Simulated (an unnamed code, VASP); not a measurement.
TiSn3O8: VASP beside the unnamed code

File INCAR:

```
ALGO = Normal ; EDIFF = 1E-7
ENCUT = 520 ; GGA = PE
ISIF = 2 ; ISMEAR = 0
LASPH = T ; LCHARG = F
LREAL = F ; LWAVE = F
NBANDS = 63 ; NELM = 100
PREC = Accurate ; SIGMA = 0.02
```

The input KPOINTS:

```
k-points
0
Gamma
  6 6 4
```

Contents of POSCAR:

```
TiSn3O8
1.0
    3.3756099922     -3.3811450153      0.0000000000
    3.3756099922      3.3811450153      0.0000000000
    0.0000000000      0.0000000000      6.3606843753
Ti Sn O
1 3 8
Direct
    0.5000000000      0.5000000000      0.0000000000
    0.5000000000      0.5000000000      0.5000000000
    0.0000000000      0.0000000000      0.7546795806
    0.0000000000      0.0000000000      0.2453204194
    0.2030526907      0.2030526907      0.0000000000
    0.1937833285      0.1937833285      0.5000000000
    0.7969473093      0.7969473093      0.0000000000
    0.8062166715      0.8062166715      0.5000000000
    0.6896270284      0.3103729716      0.7616384517
    0.6896270284      0.3103729716      0.2383615483
    0.3103729716      0.6896270284      0.7616384517
    0.3103729716      0.6896270284      0.2383615483
```

Input for the unnamed code:

```yaml
crystal:
  lattice:
    - [3.3756099922, -3.3811450153, 0.0]
    - [3.3756099922, 3.3811450153, 0.0]
    - [0.0, 0.0, 6.3606843753]
  atoms:
    - { symbol: Ti, position: [0.5, 0.5, 0.0] }
    - { symbol: Sn, position: [0.5, 0.5, 0.5] }
    - { symbol: Sn, position: [0.0, 0.0, 0.7546795806] }
    - { symbol: Sn, position: [0.0, 0.0, 0.2453204194] }
    - { symbol: O, position: [0.2030526907, 0.2030526907, 0.0] }
    - { symbol: O, position: [0.1937833285, 0.1937833285, 0.5] }
    - { symbol: O, position: [0.7969473093, 0.7969473093, 0.0] }
    - { symbol: O, position: [0.8062166715, 0.8062166715, 0.5] }
    - { symbol: O, position: [0.6896270284, 0.3103729716, 0.7616384517] }
    - { symbol: O, position: [0.6896270284, 0.3103729716, 0.2383615483] }
    - { symbol: O, position: [0.3103729716, 0.6896270284, 0.7616384517] }
    - { symbol: O, position: [0.3103729716, 0.6896270284, 0.2383615483] }
basis:
  ecutwfc: 420
kpoints:
  mp_grid: { grid: [6, 6, 4] }
  band_path:
    path:
      - [[0.0, 0.0, 0.0], [-0.5, 0.5, 0.0], [-0.49918216, 0.50081784, 0.0]]
      - [[0.49918216, 0.49918216, 0.0], [0.0, 0.0, 0.0], [0.0, 0.0, 0.5], [0.49918216, 0.49918216, 0.5]]
      - [[-0.49918216, 0.50081784, 0.5], [-0.5, 0.5, 0.5], [-0.5, 0.5, 0.0]]
      - [[0.0, 0.0, 0.0], [0.0, 0.5, 0.0], [0.0, 0.5, 0.5], [0.0, 0.0, 0.5], [-0.5, 0.5, 0.5]]
    npoints: 10
hamiltonian:
  xc: pbe
scf:
  occupations: { method: gaussian, width: 0.02 }
  n_extra_bands: 30
output:
  forces: true
  stress: true
  eigenvalues: true
  populations: true
  dos: { projected: true, de: 0.02, nscf_kmesh: { grid: [9, 9, 6] } }
  bader: false
  write_density: true
  write_potential: true
  elf: true
  volumetric_format: npy
```

Alike in both runs: task single point; functional PBE; k mesh 6 × 6 × 4; occupations gaussian, width 0.02 eV; no spin polarisation.

|  | VASP | unnamed code |
| --- | --- | --- |
| version | VASP 6.6.1 | unnamed code |
| potentials or method | VASP PAW PBE potentials, release 64 (Ti_sv, Sn_d, O) | scalar-relativistic, plane waves, PAW |
| plane-wave cutoff (eV) | 520 | 420 |
| valence electrons in the cell | 102 | 102 |

|  | VASP | unnamed code | unnamed code less VASP |
| --- | --- | --- | --- |
| gap on the k mesh at the Fermi level (eV) | 1.73 | 1.76 | +0.023 |
| least direct gap on the mesh (eV) | 1.85 | 1.86 | +0.014 |
| pressure (GPa) | 0.6 | 0.0 | -0.61 |
| traceless stress, the component that is largest in VASP (GPa) | 0.19 | 0.00 | -0.189 |
| rms of the force components (eV/Å) | 0.010 | 0.001 | -0.0087 |

Atom by atom the forces differ by 0.009 eV/Å (rms over components). The functional is the same, so the differences come from potentials, cutoffs and numerics.

Run times:

- unnamed code: 39 s of wall time on 4 threads of an Arm Neoverse V1, started by `dft run input.yaml --threads 4 --pin off --max-ram 8192MiB --backend cpu --events-out ev --progress --plain --runs-dir out`.

Each time is that of a single run on a shared host, so it is rough. A time includes anything else that the run computed. The unnamed code was a development build.
